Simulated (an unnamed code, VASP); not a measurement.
**Two plane-wave programs on GaP**

The input POSCAR:

```
GaP
1.0
    0.0000000000      2.8316898682      2.8316898682
    2.8316898682      0.0000000000      2.8316898682
    2.8316898682      2.8316898682      0.0000000000
Ga P
1 1
Direct
    0.0000000000      0.0000000000      0.0000000000
    0.2500000000      0.2500000000      0.2500000000
```

File INCAR.step1:

```
SYSTEM = GaP
PREC     = Accurate       ! precision mode
ENCUT    = 520            ! plane-wave cutoff, eV
EDIFF    = 1E-5           ! SCF threshold, eV
ISMEAR   = 0              ! smearing method
SIGMA    = 0.01           ! smearing width, eV
LREAL    = .False.        ! projectors in reciprocal space
LASPH    = .True.         ! aspherical terms in the spheres
NELM     = 80             ! most SCF steps
ALGO     = Normal         ! electronic algorithm
ISIF     = 2              ! what is computed and relaxed
LWAVE    = .True.         ! write WAVECAR
LCHARG   = .False.        ! write CHGCAR
NBANDS   = 16             ! bands
GGA      = PE             ! functional
```

File INCAR.step2:

```
SYSTEM = GaP
PREC     = Accurate       ! precision mode
ENCUT    = 520            ! plane-wave cutoff, eV
EDIFF    = 1E-6           ! SCF threshold, eV
ISMEAR   = 0              ! smearing method
SIGMA    = 0.01           ! smearing width, eV
LREAL    = .False.        ! projectors in reciprocal space
LASPH    = .True.         ! aspherical terms in the spheres
NELM     = 80             ! most SCF steps
ALGO     = Normal         ! electronic algorithm
ISIF     = 2              ! what is computed and relaxed
LWAVE    = .False.        ! write WAVECAR
LCHARG   = .False.        ! write CHGCAR
GGA      = PE             ! functional
LHFCALC  = .True.         ! exact exchange
HFSCREEN = 0.2079         ! screening, 1/A
PRECFOCK = Normal       
NBANDS   = 16             ! bands
ISTART   = 1
```

KPOINTS

```
Automatic mesh
0
Gamma
  6 6 6
  0 0 0
```

Input for the unnamed code:

```yaml
crystal:
  lattice:
    - [0.0, 2.8316898682, 2.8316898682]
    - [2.8316898682, 0.0, 2.8316898682]
    - [2.8316898682, 2.8316898682, 0.0]
  atoms:
    - { symbol: Ga, position: [0.0, 0.0, 0.0] }
    - { symbol: P, position: [0.25, 0.25, 0.25] }
kpoints:
  mp_grid: { grid: [6, 6, 6] }
  band_path:
    path:
      - [0.0, 0.0, 0.0]
      - [-0.5, -0.5, 0.0]
      - [-0.375, -0.375, 0.25]
      - [-0.375, 0.0, 0.375]
      - [0.0, 0.0, 0.5]
      - [-0.5, -0.25, 0.25]
    npoints: 1
hamiltonian:
  xc: hse06
scf:
  occupations: { method: fixed }
  n_extra_bands: 4
output:
  forces: true
  stress: true
  eigenvalues: true
  write_density: true
  write_potential: true
  elf: true
  volumetric_format: npy
```

Change from the starting cell: hydrostatic strain +3.9%.

Alike in both runs: task single point; functional HSE06; k mesh 6 × 6 × 6; no spin polarisation.

```csv
,VASP,unnamed code
version,VASP 6.6.1,unnamed code
potentials or method,"VASP PAW PBE potentials, release 64 (Ga_d, P)","plane waves, PAW"
plane-wave cutoff (eV),520,420
occupations,"gaussian, width 0.01 eV",fixed
valence electrons in the cell,18,18
```

|  | VASP | unnamed code | unnamed code less VASP |
| --- | --- | --- | --- |
| gap on the k mesh at the Fermi level (eV) | 1.77 | 1.78 | +0.009 |
| pressure (GPa) | -7.5 | -7.4 | +0.07 |

The unnamed code's warnings: stress exchange threshold loose, stress scf threshold loose.

Time and hardware:

- unnamed code: 51 s of wall time on 4 threads of an Arm Neoverse N1, started by `dft run input.yaml --threads 4 --pin off --max-ram 3686MiB --backend cpu --events-out ev --progress --plain --runs-dir out`.

Each run was timed once on a host shared with other jobs, which can slow it. A time includes anything else that the run computed. The unnamed code was a development build.
